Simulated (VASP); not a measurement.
# FeSi2 (P4/mmm) in VASP: elastic constants with LDA

Aim: the elastic constants of FeSi2 with LDA.

Everything below comes from runs of VASP 6.6.1. Logs are shortened: lines on timing, memory, paths and dates and some standing lists are left out, and cuts for length are marked.

### 1 The cell of the first run

The structure is tetragonal, space group P4/mmm (No. 123). Conventional cell: a = 2.616 Å, b = 2.616 Å, c = 5.012 Å, α = 90.00°, β = 90.00°, γ = 90.00°. Within 3.0 Å of Fe (site symmetry 4/mmm) lie 8 Si at 2.30 Å and 4 Fe at 2.62 Å. Within 3.0 Å of Si (site symmetry 4mm) lie 6 Si at 2.28 to 2.73 Å and 4 Fe at 2.30 Å.

### 2 Elastic constants, LDA

Input file INCAR:

```
SYSTEM = FeSi2
  ALGO = Fast
  EDIFF = 1E-8
  ENCUT = 600
  GGA = CA
  IBRION = 6
  ISIF = 3
  ISMEAR = -1
  KPAR = 4
  LASPH = .TRUE.
  LCHARG = .TRUE.
  LREAL = .FALSE.
  LWAVE = .FALSE.
  NBANDS = 15
  NELM = 100
  NFREE = 2
  NSW = 1
  POTIM = 0.015
  PREC = Accurate
  SIGMA = 0.15
```

Input file KPOINTS:

```
k-points
0
G
  16 16 8
  0 0 0
```

Input file POSCAR:

```
FeSi2
1.0
    2.6164683295      0.0000000000      0.0000000000
    0.0000000000      2.6164683295      0.0000000000
    0.0000000000      0.0000000000      5.0119819540
Fe Si
1 2
Direct
    0.0000000000      0.0000000000      0.0000000000
    0.5000000000      0.5000000000      0.2725877863
    0.5000000000      0.5000000000      0.7274122137
```

Potentials or basis: VASP PAW LDA potentials, release 64 (Fe, Si).

Run with:

```console
$ cat potpaw_LDA.64/Fe/POTCAR potpaw_LDA.64/Si/POTCAR > POTCAR
$ mpirun -np 4 vasp_std > vasp.out
```

OUTCAR:

```text
SYSTEM = FeSi2
   EDIFF = 1E-8
   ENCUT = 600
   GGA = CA
   IBRION = 6
   ISIF = 3
   ISMEAR = -1
   LASPH = .TRUE.
   LREAL = .FALSE.
   NELM = 100
   NFREE = 2
   NSW = 1
   POTIM = 0.015
   PREC = Accurate

 ion  position               nearest neighbor table
   1  0.000  0.000  0.000-   2 2.30   3 2.30   2 2.30   3 2.30   2 2.30   3 2.30   2 2.30   3 2.30

   2  0.500  0.500  0.273-   3 2.28   1 2.30   1 2.30   1 2.30   1 2.30   3 2.73
   3  0.500  0.500  0.727-   2 2.28   1 2.30   1 2.30   1 2.30   1 2.30   2 2.73

  LATTYP: Found a simple tetragonal cell.
 ALAT       =     2.6164683295
 C/A-ratio  =     1.9155523105

  Lattice vectors:

 A1 = (   2.6164683295,   0.0000000000,   0.0000000000)
 A2 = (   0.0000000000,   2.6164683295,   0.0000000000)
 A3 = (   0.0000000000,   0.0000000000,   5.0119819540)

Analysis of symmetry for initial positions (statically):
=====================================================================
 Subroutine PRICEL returns:
 Original cell was already a primitive cell.

 Routine SETGRP: Setting up the symmetry group for a
 simple tetragonal supercell.

 Subroutine GETGRP returns: Found 16 space group operations
 (whereof 16 operations were pure point group operations)
 out of a pool of 16 trial point group operations.

The static configuration has the point symmetry D_4h.

Analysis of symmetry for dynamics (positions and initial velocities):
=====================================================================
 Subroutine PRICEL returns:
 Original cell was already a primitive cell.

 Routine SETGRP: Setting up the symmetry group for a
 simple tetragonal supercell.

 Subroutine GETGRP returns: Found 16 space group operations
 (whereof 16 operations were pure point group operations)
 out of a pool of 16 trial point group operations.

The dynamic configuration has the point symmetry D_4h.

 Subroutine INISYM returns: Found 16 space group operations
 (whereof 16 operations are pure point group operations),
 and found     1 'primitive' translations

----------------------------------------------------------------------------------------

                                     Primitive cell

  volume of cell :      34.3116

  direct lattice vectors                    reciprocal lattice vectors
     2.616468329  0.000000000  0.000000000     0.382194575  0.000000000  0.000000000
     0.000000000  2.616468329  0.000000000     0.000000000  0.382194575  0.000000000
     0.000000000  0.000000000  5.011981954     0.000000000  0.000000000  0.199521868

  length of vectors
     2.616468329  2.616468329  5.011981954     0.382194575  0.382194575  0.199521868

  position of ions in fractional coordinates (direct lattice)
     0.000000000  0.000000000  0.000000000
     0.500000000  0.500000000  0.272587786
     0.500000000  0.500000000  0.727412214

  ion indices of the primitive-cell ions
   primitive index   ion index
                 1           1
                 2           2
                 3           3

----------------------------------------------------------------------------------------

 KPOINTS: k-points

Automatic generation of k-mesh.
 Grid dimensions read from file:
 generate k-points for:   16   16    8
[... 115 lines left out ...]

------------------------ aborting loop because EDIFF is reached ----------------------------------------

  FORCE on cell =-STRESS in cart. coord.  units (eV):
  Direction    XX          YY          ZZ          XY          YZ          ZX
  --------------------------------------------------------------------------------------
  -------------------------------------------------------------------------------------
  Total        2.2972856      2.2972856      2.2932374      0.0000000      0.0000000     -0.0000000
  in kB      107.2716874    107.2716874    107.0826558      0.0000000      0.0000000     -0.0000000
  external PRESSURE =     107.2086769 kB  Pullay stress =       0.0000000 kB
[... 92 lines left out ...]
  FREE ENERGIE OF THE ION-ELECTRON SYSTEM (eV)
  ---------------------------------------------------
  free  energy   TOTEN  =       -22.8009256610 eV

  energy  without entropy=      -22.7298011710  energy(sigma->0) =      -22.76536342

[... ionic steps 4 to 18 ...]

--------------------------------------- Ionic step       19  -------------------------------------------

 number of electron      16.0000002 magnetization

------------------------ aborting loop because EDIFF is reached ----------------------------------------
[... 69 lines left out ...]
--------------------------------------- Ionic step       21  -------------------------------------------

 number of electron      16.0000001 magnetization

 Free energy of the ion-electron system (eV)
  ---------------------------------------------------
  ext. energy  EPLUGINS =         0.00000000
  ---------------------------------------------------
  free energy    TOTEN  =       -22.84398678 eV

  energy without entropy =      -22.76981948  energy(sigma->0) =      -22.80690313

 E-fermi :  10.8656     XC(G=0): -12.4635

 val. band max:       10.8618594647   @ k =   0.5000   0.4375   0.3750
 cond. band min:      10.8753008120   @ k =   0.5000   0.3750   0.1250
 fundamental gap:      0.0134413473
 Fermi energy:        10.8656349515

 k-point     1 :       0.0000    0.0000    0.0000
  band No.  band energies     occupation
      1      -3.5562      2.00000
      2       1.4884      2.00000
      3       2.5273      2.00000
      4       6.9422      2.00000
      5       9.0770      1.99999
      6       9.2864      1.99995
      7       9.2864      1.99995
      8      10.2824      1.95985
      9      15.8904      0.00000
     10      15.8904      0.00000
     11      17.7336      0.00000
     12      18.2477      0.00000
     13      19.1903      0.00000
     14      19.2280      0.00000
[... 401 lines left out ...]
      2       2.8733      2.00000
      3       3.8849      2.00000
      4       6.2105      2.00000
      5       6.7578      2.00000
      6       7.7100      2.00000
      7       8.8625      2.00000
      8      10.0763      1.98969
      9      11.0227      0.51964
     10      12.7079      0.00001
     11      13.4300      0.00000
     12      16.5758      0.00000
     13      19.7667      0.00000
     14      20.1668      0.00000
     15      22.2237      0.00000

 [... further k-points ...]
[... 5 lines left out ...]
  --------------------------------------------------------------------------------------
  -------------------------------------------------------------------------------------
  Total        2.4353345      2.4353345      2.2596854      0.0000000      0.0000000      0.0000000
  in kB      113.7178758    113.7178758    105.5159453      0.0000000      0.0000000      0.0000000
  external PRESSURE =     110.9838989 kB  Pullay stress =       0.0000000 kB
[... 18 lines left out ...]
  FREE ENERGIE OF THE ION-ELECTRON SYSTEM (eV)
  ---------------------------------------------------
  free  energy   TOTEN  =       -22.8439867833 eV

  energy  without entropy=      -22.7698194761  energy(sigma->0) =      -22.80690313

 INTERNAL STRAIN TENSORS FROM STRAINED CELLS
 ============================================

 INTERNAL STRAIN TENSOR FOR ION    1 for displacements in x,y,z  (eV/Angst):
          X           Y           Z          XY          YZ          ZX
  --------------------------------------------------------------------------------
  x     0.00000     0.00000    -0.00000     0.00000     0.00000    -0.00000
  y     0.00000     0.00000     0.00000     0.00000     0.00000     0.00000
  z     0.00000     0.00000     0.00000    -0.00000     0.00000     0.00000

 INTERNAL STRAIN TENSORS FROM DISPLACED ATOMS
 ============================================

 INTERNAL STRAIN TENSOR FOR ION    1 for displacements in x,y,z  (eV/Angst):
          X           Y           Z          XY          YZ          ZX
  --------------------------------------------------------------------------------
  x     0.00000     0.00000     0.00000     0.00000     0.00000     0.00000
  y     0.00000     0.00000     0.00000     0.00000     0.00000     0.00000
  z     0.00000     0.00000     0.00000     0.00000     0.00000     0.00000

 INTERNAL STRAIN TENSOR FOR ION    3 for displacements in x,y,z  (eV/Angst):
          X           Y           Z          XY          YZ          ZX
  --------------------------------------------------------------------------------
  x     0.00000     0.00000     0.00000     0.00000     0.00000     6.93522
  y     0.00000     0.00000    -0.00000     0.00000     6.93522     0.00000
  z     9.05506     9.05506    -2.94769     0.00000     0.00000     0.00000

 Eigenvectors and eigenvalues of the dynamical matrix
 ----------------------------------------------------

   1 f  =   17.998756 THz   113.089521 2PiTHz  600.373883 cm-1    74.436841 meV
             X         Y         Z           dx          dy          dz
      0.000000  0.000000  0.000000    -0.000000   -0.000000    0.000000
      1.308234  1.308234  1.366205     0.000000    0.000000    0.707107
      1.308234  1.308234  3.645777     0.000000    0.000000   -0.707107
[... 43 lines left out ...]
   9 f/i=    0.001315 THz     0.008260 2PiTHz    0.043853 cm-1     0.005437 meV
             X         Y         Z           dx          dy          dz
      0.000000  0.000000  0.000000    -0.000000    0.000000   -0.706008
      1.308234  1.308234  1.366205    -0.000000    0.000000   -0.500775
      1.308234  1.308234  3.645777    -0.000000    0.000000   -0.500775

--------------------------------------------------------------------------------------------------------

 ELASTIC MODULI CONTR FROM IONIC RELAXATION (kBar)
 Direction    XX          YY          ZZ          XY          YZ          ZX
 --------------------------------------------------------------------------------
 XX        -205.6955   -205.6955     66.9600      0.0000      0.0000      0.0000
 YY        -205.6955   -205.6955     66.9600      0.0000      0.0000      0.0000
 ZZ          66.9600     66.9600    -21.7974      0.0000     -0.0000     -0.0000
 XY           0.0000      0.0000      0.0000      0.0000      0.0000      0.0000
 YZ           0.0000      0.0000     -0.0000      0.0000   -718.8473      0.0000
 ZX           0.0000      0.0000     -0.0000      0.0000      0.0000   -718.8472
 --------------------------------------------------------------------------------

 TOTAL ELASTIC MODULI (kBar)
 Direction    XX          YY          ZZ          XY          YZ          ZX
 --------------------------------------------------------------------------------
 XX        4371.7802   1004.8820   1341.1501      0.0000      0.0000      0.0000
 YY        1004.8820   4371.7802   1341.1501      0.0000      0.0000      0.0000
 ZZ        1341.1501   1341.1501   5732.4410      0.0000     -0.0000     -0.0000
 XY           0.0000      0.0000      0.0000   1479.6179      0.0000      0.0000
 YZ           0.0000      0.0000     -0.0000      0.0000   1175.4836      0.0000
 ZX           0.0000      0.0000     -0.0000      0.0000      0.0000   1175.4836
 --------------------------------------------------------------------------------
```

It took 20 min on 4 MPI ranks of Oxide Virtual Turin-like, shared host; peak memory 0.69 GiB.

Results:

```
Voigt bulk modulus            : 254 GPa
Highest phonon frequency at Γ : 600 cm⁻¹
```

Phonon frequencies in cm⁻¹ (negative: imaginary):
| q point | frequencies |
| --- | --- |
| (0.000, 0.000, 0.000) | 0 0 0 246 246 327 327 398 600 |

Elastic tensor in Voigt notation (GPa, in the Cartesian axes of the cell as first typed):
```
448 111 145   0   0   0
111 448 145   0   0   0
145 145 584   0   0   0
  0   0   0 118   0   0
  0   0   0   0 118   0
  0   0   0   0   0 148
```

Clamped-ion elastic tensor (GPa):
```
468 132 138   0   0   0
132 468 138   0   0   0
138 138 586   0   0   0
  0   0   0 189   0   0
  0   0   0   0 189   0
  0   0   0   0   0 148
```

On the elastic constants: the cell is under a pressure of 10.7 GPa, the mean of the first three numbers on the first "in kB" line of OUTCAR. By the convention of its IBRION = 6 tables, VASP leaves the pressure out of the nine constants of the upper-left block (C11, C12, …, C33). The slopes of stress against strain, which give the moduli and decide stability, include it. So 10.7 GPa was added to those nine, and the others, such as C44, are unchanged. That makes C11 448 GPa in place of 437, and the Voigt bulk modulus 254 GPa in place of 243. The table in the OUTCAR excerpt is as VASP printed it.

Caveat: the cell is under stress, which shifts elastic constants; the run has no spin polarisation. Spin polarisation is off, so any magnetic state and its effect on volume and gap are missing.
